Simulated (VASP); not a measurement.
DyO:

```
Dy O
1.0
     3.07868    0.00000    0.00000
    -1.53934    2.66621    0.00000
     0.00000    0.00000    3.00464
Dy O
1 1
Direct
  0.00000 0.00000 0.00000
  0.66667 0.33333 0.50000
```

Base run:

```yaml
Program: VASP 6.6.1
Functional: PBE
Potentials_or_basis: VASP PAW PBE potentials, release 64 (Dy, O)
Cutoff: 600 eV
k_mesh: 7 × 7 × 6
Occupations: gaussian, width 0.05 eV
Spin: collinear spin, ferromagnetic start
Starting_moments: "[4.75, -0.01] μB"
Hubbard_terms: Dy f U = 2.0 eV, J = 0.9 eV
```

Its results: pressure 33.8 GPa; net moment 4.41 μB per cell; site moments Dy +4.32; O -0.02 μB.

Question: The run is repeated on the same cell with these changes: moments at the start from [4.75, -0.01] to [4.65, -0.02]. What comes out?

Answer: Pressure 34.6 GPa; net moment 4.40 μB per cell; site moments Dy +4.32; O -0.02 μB.

Caveats: the magnetic or orbital state may not be the lowest; the stress differs along the axes, from 28 to 37 GPa (at least some runs); the stress differs along the axes, from 30 to 37 GPa (at least some runs).

Cost: of two timed runs behind this (PBE+U single point; inputs of 2 atoms), the shorter needed 4.8 min of wall time and the longer 8.7 min, on one MPI rank of Intel Xeon 8481C. Launch command: `mpirun -np 1 vasp_std > vasp.out`. The hosts were shared with other jobs.
